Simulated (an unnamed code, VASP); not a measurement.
# Two plane-wave programs on BeS

INCAR

```
ALGO = Normal ; EDIFF = 1E-6
ENCUT = 520 ; GGA = PE
ISIF = 2 ; ISMEAR = -1
LASPH = True ; LCHARG = False
LREAL = False ; LWAVE = False
NBANDS = 11 ; NELM = 60
PREC = Accurate ; SIGMA = 0.02
```

The input KPOINTS:

```
k-points
0
Gamma
  10 10 10
```

Contents of POSCAR:

```
BeS
1.0
   -0.0439116223      2.4390807326      2.4390807326
    2.4390807326     -0.0439116223      2.4390807326
    2.4390807326      2.4390807326     -0.0439116223
Be S
1 1
Direct
   -0.0007921411     -0.0007921411     -0.0007921411
    0.2507921411      0.2507921411      0.2507921411
```

Input for the unnamed code:

```yaml
crystal:
  lattice:
    - [-0.0439116223, 2.4390807326, 2.4390807326]
    - [2.4390807326, -0.0439116223, 2.4390807326]
    - [2.4390807326, 2.4390807326, -0.0439116223]
  atoms:
    - { symbol: Be, position: [-0.0007921411, -0.0007921411, -0.0007921411] }
    - { symbol: S, position: [0.2507921411, 0.2507921411, 0.2507921411] }
kpoints:
  mp_grid: { grid: [10, 10, 10] }
  band_path:
    path:
      - [0.0, 0.0, 0.0]
      - [-0.5, -0.5, 0.0]
      - [-0.375, -0.375, 0.25]
      - [-0.375, 0.0, 0.375]
      - [0.0, 0.0, 0.5]
      - [-0.5, -0.25, 0.25]
      - [-0.0375, 0.0, 0.0375]
      - [0.0, 0.5, 0.5]
    npoints: 1
hamiltonian:
  xc: pbe
scf:
  occupations: { method: fermi_dirac, width: 0.02 }
  n_extra_bands: 4
output:
  forces: true
  stress: true
  eigenvalues: true
```

Change from the starting cell: epitaxial_111 strain +2.0%.

Alike in both runs: task single point; functional PBE; k mesh 10 × 10 × 10; occupations fermi-dirac, width 0.02 eV; no spin polarisation.

```csv
,VASP,unnamed code
version,VASP 6.6.1,unnamed code
potentials or method,"VASP PAW PBE potentials, release 64 (Be, S)","plane waves, PAW"
plane-wave cutoff (eV),520,420
valence electrons in the cell,8,8
```

The unnamed code gave:

| Item | Value |
| --- | --- |
| gap on the k mesh at the Fermi level (eV) | 3.09 |
| pressure (GPa) | -2.4 |
| traceless stress, the component that is largest in VASP (GPa) | 1.40 |
| rms of the force components (eV/Å) | 0.005 |

Estimate VASP's values.

gap on the k mesh at the Fermi level (eV): 3.09; pressure (GPa): -2.4; traceless stress, the component that is largest in VASP (GPa): 1.40; rms of the force components (eV/Å): 0.006.

Atom by atom the forces differ by 0.001 eV/Å (rms over components).

Cost of the runs:

|  | unnamed code | VASP |
| --- | --- | --- |
| wall time | 1.3 s | not given |
| run on | 2 threads | 1 core |
| processor | AMD EPYC 7R13 (Zen 3) | Intel Xeon 6975P-C |
| launch command | `dft run input.yaml --threads 2 --pin off --max-ram 29491MiB --backend cpu --events-out ev --progress --plain --runs-dir out` | `mpirun -np 1 vasp_std > vasp.out` |

Each time is that of a single run on a shared host, so it is rough. A run may also have computed things that aren't shown. The unnamed code was a development build.
